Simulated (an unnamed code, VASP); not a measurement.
ScSb3S: VASP beside the unnamed code

```
Sc Sb S
1.0
     4.57368    0.00000    0.00000
     0.00000    4.57368    0.00000
     0.00000    0.00000    7.73571
Sc Sb S
1 3 1
Direct
  0.00000 0.00000 0.18687
  0.50000 0.50000 0.10288
  0.00000 0.50000 0.42556
  0.50000 0.00000 0.42556
  0.50000 0.50000 0.62702
```

Change from the starting cell: species swapped into the NdBPt3 type (P4mm, No. 99).

Alike in both runs: functional PBE; k mesh 8 × 8 × 6; occupations gaussian, width 0.1 eV; no spin polarisation.

The unnamed code relaxed the structure, and its values are those at the end. VASP's run is a single point on that final structure, the one shown.

```csv
,VASP,unnamed code
version,VASP 6.6.1,unnamed code
potentials or method,"VASP PAW PBE potentials, release 64 (Sc_sv, Sb, S)","scalar-relativistic, plane waves, PAW"
plane-wave cutoff (eV),520,420
valence electrons in the cell,32,62
```

```csv
,VASP,unnamed code,unnamed code less VASP
gap on the k mesh at the Fermi level (eV),none,none,-
pressure (GPa),0.0,0.0,+0.04
rms of the force components (eV/Å),0.010,0.001,-0.0090
```

A gap of «none» marks a metal or a gap that the smearing closes. VASP's potentials hold 32 valence electrons a cell and the unnamed code's 62, so a difference there can come from the potentials and not from the codes.

Spin-orbit coupling is off throughout.

Run times:

- unnamed code: 176 s of wall time on 1 thread of an Intel Xeon Platinum 8375C (Ice Lake), started by `dft run input.yaml --threads 1 --pin off --max-ram 2560MiB --backend cpu --events-out ev --progress --plain --runs-dir out`.

Each run was timed once on a host shared with other jobs, which can slow it. The unnamed code's time covers its whole relaxation, of 5 steps. The unnamed code was a development build. These times show the scale of the cost.
